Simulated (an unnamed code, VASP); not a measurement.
## One calculation of Ca, two programs

INCAR

```
SYSTEM = Ca
  PREC = Accurate
  ENCUT = 520
  EDIFF = 1E-6
  ISMEAR = 0
  SIGMA = 0.15
  LREAL = .FALSE.
  LASPH = .TRUE.
  NELM = 100
  ALGO = Normal
  ISIF = 2
  LWAVE = .FALSE.
  LCHARG = .FALSE.
  GGA = PE
  NBANDS = 11
```

File KPOINTS:

```
Automatic mesh
0
G
  14 14 14
  0 0 0
```

Contents of POSCAR:

```
Ca
1.0
    0.0000000000      2.7942000000      2.5706640000
    2.7942000000      0.0000000000      2.5706640000
    2.7942000000      2.7942000000      0.0000000000
Ca
1
Direct
    0.0000000000      0.0000000000      0.0000000000
```

Input for the unnamed code:

```yaml
crystal:
  lattice:
    - [0.0, 2.7942, 2.570664]
    - [2.7942, 0.0, 2.570664]
    - [2.7942, 2.7942, 0.0]
  atoms:
    - { symbol: Ca, position: [0.0, 0.0, 0.0] }
basis:
  ecutwfc: 420
kpoints:
  mp_grid: { grid: [14, 14, 14] }
hamiltonian:
  xc: pbe
scf:
  occupations: { method: gaussian, width: 0.15 }
output:
  forces: true
  stress: true
  eigenvalues: true
```

Change from the starting cell: strain +0.000 along x and y, -0.080 along z, atoms carried along.

Alike in both runs: task single point; functional PBE; k mesh 14 × 14 × 14; occupations gaussian, width 0.15 eV; no spin polarisation.

```csv
,VASP,unnamed code
version,VASP 6.6.1,unnamed code
potentials or method,"VASP PAW PBE potentials, release 64 (Ca_sv)","scalar-relativistic, plane waves, PAW"
plane-wave cutoff (eV),520,420
valence electrons in the cell,10,10
```

|  | VASP | unnamed code | unnamed code less VASP |
| --- | --- | --- | --- |
| gap on the k mesh at the Fermi level (eV) | none | none | - |
| pressure (GPa) | 0.9 | 0.9 | 0.00 |
| traceless stress, the component that is largest in VASP (GPa) | 0.25 | 0.25 | 0.000 |

A gap of «none» marks a metal or a gap that the smearing closes.

Time and hardware:

- unnamed code: 4.5 s of wall time on 1 thread of an Arm Neoverse V1, started by `dft run input.yaml --threads 1 --pin off --max-ram 2560MiB --backend cpu --events-out ev --progress --plain --runs-dir out`.

Each time is that of a single run on a host shared with other jobs, which can slow it. A time includes anything else that the run computed. The unnamed code was a development build.
